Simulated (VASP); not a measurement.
## CuO: single point with PBEsol

CuO:

```
Cu O
1.0
     2.34465   -1.71340    0.00000
     2.34465    1.71340    0.00000
    -0.86055    0.00000    5.05944
Cu O
2 2
Direct
  0.00320 0.49680 0.00000
  0.49680 0.00320 0.50000
  0.57140 0.40560 0.25370
  0.40560 0.57140 0.75370
```

```json
{"Program": "VASP 6.6.1", "Task": "single point", "Functional": "PBEsol", "Potentials or basis": "VASP PAW PBE potentials, release 64 (Cu_sv_GW, O)", "Cutoff": "820 eV", "k mesh": "16 × 16 × 8", "Occupations": "gaussian, width 0.1 eV", "Spin": "no spin polarisation"}
```

The pressure is -3.5 GPa, the largest force is 0.761 eV/Å and the band gap on the k mesh is zero (bands 25 and 26 overlap by 0.73 eV).

Forces on the atoms (eV/Å):
```
Cu  -0.602  0.327  0.230
Cu  -0.602 -0.327  0.230
O    0.602  0.403 -0.230
O    0.602 -0.403 -0.230
```

Stress tensor (GPa, compression positive):
```
-3.97  0.00 -1.01
 0.00 -1.23  0.00
-1.01  0.00 -5.16
```

Levels at points of the mesh, in eV from the Fermi level:
| k point | band 23 | band 24 | band 25 | band 26 | band 27 | band 28 |
| --- | --- | --- | --- | --- | --- | --- |
| (0.00, 0.00, 0.00) | -2.12 | -1.63 | 0.22 | 0.92 | 1.61 | 5.85 |
| (0.50, 0.00, 0.00) | -1.48 | -1.38 | -0.04 | 0.28 | 4.73 | 6.14 |
| (0.50, 0.50, 0.00) | -1.67 | -1.20 | -0.64 | 1.07 | 3.20 | 6.89 |
| (0.00, 0.00, 0.50) | -1.46 | -1.46 | 0.24 | 0.24 | 3.82 | 3.82 |
| (0.50, 0.00, 0.50) | -1.72 | -1.58 | -0.09 | 0.74 | 4.98 | 6.41 |
| (0.50, 0.50, 0.50) | -1.29 | -1.29 | -0.42 | -0.42 | 5.07 | 5.07 |

Wall time 11 min on 1 thread of Intel(R) Xeon(R) 6975P-C (Granite Rapids), with other jobs on the host, peak memory 1.3 GiB.

Caveat: the cell stands under tension; the PAW data sets were made with another functional, which shifts forces and pressure a little; semilocal functionals often make such compounds metallic where correlation or magnetic order opens a gap, which also shifts bond lengths. With open d or f shells a metallic result of PBEsol can be an artefact of self-interaction; +U or a hybrid may open a gap.
